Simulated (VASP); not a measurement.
Set up this calculation in VASP 6.6.1, as the native input.

```yaml
Task: single point
Functional: LDA
Potentials_or_basis: VASP PAW LDA potentials, release 64 (Zr_sv)
Cutoff: 400 eV
k_mesh: 15 × 15 × 8
Occupations: gaussian, width 0.1 eV
Spin: no spin polarisation
Dipole_correction: no
k_mesh_for_the_DOS: 23 × 23 × 12
Occupations_for_the_DOS: tetrahedron
Further_INCAR_settings: ALGO = Normal; EDIFF = 1e-06
```

Zr:

```xyz
2
Lattice="3.1428 0.0000 0.0000 -1.5714 2.7217 0.0000 0.0000 0.0000 5.0916" Properties=species:S:1:pos:R:3 pbc="T T T"
Zr    0.0000    1.8145    1.2729
Zr    1.5714    0.9072    3.8187
```

One way to write it, as run:

POSCAR

```
Zr
1.0
    3.1427544455      0.0000000000      0.0000000000
   -1.5713772227      2.7217051876      0.0000000000
    0.0000000000      0.0000000000      5.0916417688
Zr
2
Direct
    0.3333333333      0.6666666667      0.2500000000
    0.6666666667      0.3333333333      0.7500000000
```

INCAR.step1

```
PREC     = Accurate       # precision mode
ENCUT    = 400            # plane-wave cutoff, eV
EDIFF    = 1E-6           # SCF threshold, eV
ISMEAR   = 0              # smearing method
SIGMA    = 0.1            # smearing width, eV
LREAL    = F              # projectors in reciprocal space
LASPH    = T              # aspherical terms in the spheres
NELM     = 120            # most SCF steps
ALGO     = Normal         # electronic algorithm
ISIF     = 2              # what is computed and relaxed
LWAVE    = F              # write WAVECAR
LCHARG   = T              # write CHGCAR
LMAXMIX  = 4              # l up to which the mixer works
GGA      = CA             # functional
NBANDS   = 19             # bands
GGA_COMPAT= F            
NEDOS    = 2001           # points of the DOS
LORBIT   = 11             # projections on sites
```

KPOINTS.step1

```
Automatic mesh
0
Gamma
  15 15 8
```

INCAR.step2

```
PREC     = Accurate       # precision mode
ENCUT    = 400            # plane-wave cutoff, eV
EDIFF    = 1E-6           # SCF threshold, eV
ISMEAR   = -5             # smearing method
SIGMA    = 0.1            # smearing width, eV
LREAL    = F              # projectors in reciprocal space
LASPH    = T              # aspherical terms in the spheres
NELM     = 120            # most SCF steps
ALGO     = Normal         # electronic algorithm
ISIF     = 2              # what is computed and relaxed
LWAVE    = F              # write WAVECAR
LCHARG   = F              # write CHGCAR
LMAXMIX  = 4              # l up to which the mixer works
GGA      = CA             # functional
LORBIT   = 11             # projections on sites
NEDOS    = 1001           # points of the DOS
ICHARG   = 11             # starting density
GGA_COMPAT= F
```

KPOINTS.step2

```
Automatic mesh
0
Gamma
  23 23 12
```

Potentials or basis: VASP PAW LDA potentials, release 64 (Zr_sv).

Launch:

```console
$ cat potpaw_LDA.64/Zr_sv/POTCAR > POTCAR
$ cp INCAR.step1 INCAR
$ cp KPOINTS.step1 KPOINTS
$ mpirun -np 1 vasp_std > vasp.out
$ cp INCAR.step2 INCAR
$ cp KPOINTS.step2 KPOINTS
$ mpirun -np 1 vasp_std > vasp.out
```

Results of the run:

```yaml
Valence_electrons_inside_the_program's_atomic_spheres: Zr 9.93
```

It took 2.4 min on 1 thread of Intel(R) Xeon(R) Processor (Emerald Rapids) (shared host), peak memory 0.27 GiB.
